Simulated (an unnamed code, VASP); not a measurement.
**Two plane-wave programs on VI**

```
CELL_PARAMETERS angstrom
3.64373 0.00000 0.00000
0.00000 3.64373 0.00000
0.00000 0.00000 3.64373
ATOMIC_POSITIONS crystal
V 0.00000 0.00000 0.00000
I 0.50000 0.50000 0.50000
```

Alike in both runs: functional PBE; k mesh 4 × 4 × 4; occupations gaussian, width 0.1 eV; collinear spin.

The unnamed code relaxed the structure, and its values are those at the end. VASP's run is a single point on that final structure, the one shown.

|  | VASP | unnamed code |
| --- | --- | --- |
| version | VASP 6.6.1 | unnamed code |
| potentials or method | VASP PAW PBE potentials, release 64 (V_sv, I) | scalar-relativistic, plane waves, PAW |
| plane-wave cutoff (eV) | 520 | 420 |
| valence electrons in the cell | 20 | 30 |

The unnamed code gave:

```
gap on the k mesh at the Fermi level (eV)                     : none
pressure (GPa)                                                : -0.1
net moment per atom (μB)                                      : 1.84
size of the moment on the site where the two differ most (μB) : 3.21
```

Question: Estimate VASP's values.

Answer: gap on the k mesh at the Fermi level (eV): none; pressure (GPa): -0.1; net moment per atom (μB): 1.84; size of the moment on the site where the two differ most (μB): 3.01.

Site moments also hang on the region over which each program counts them. A gap of «none» marks a metal or a gap that the smearing closes. VASP's potentials hold 20 valence electrons a cell and the unnamed code's 30, so a difference there can come from the potentials and not from the codes.

The k mesh is coarse, so the values compare programs but aren't converged. Neither program's run includes spin-orbit coupling.

Run times:

|  | unnamed code | VASP |
| --- | --- | --- |
| wall time | 18 s | not given |
| run on | 1 thread | 1 core |
| processor | Arm Neoverse N1 | AMD EPYC 9R45 (Zen 5) |
| launch command | `dft run input.yaml --threads 1 --pin off --max-ram 2560MiB --backend cpu --events-out ev --progress --plain --runs-dir out` | `mpirun -np 1 vasp_std > vasp.out` |

Each time is that of a single run on a shared host, so it is rough. The unnamed code's time covers its whole relaxation, of 4 steps. The unnamed code was a development build. These times show the scale of the cost.
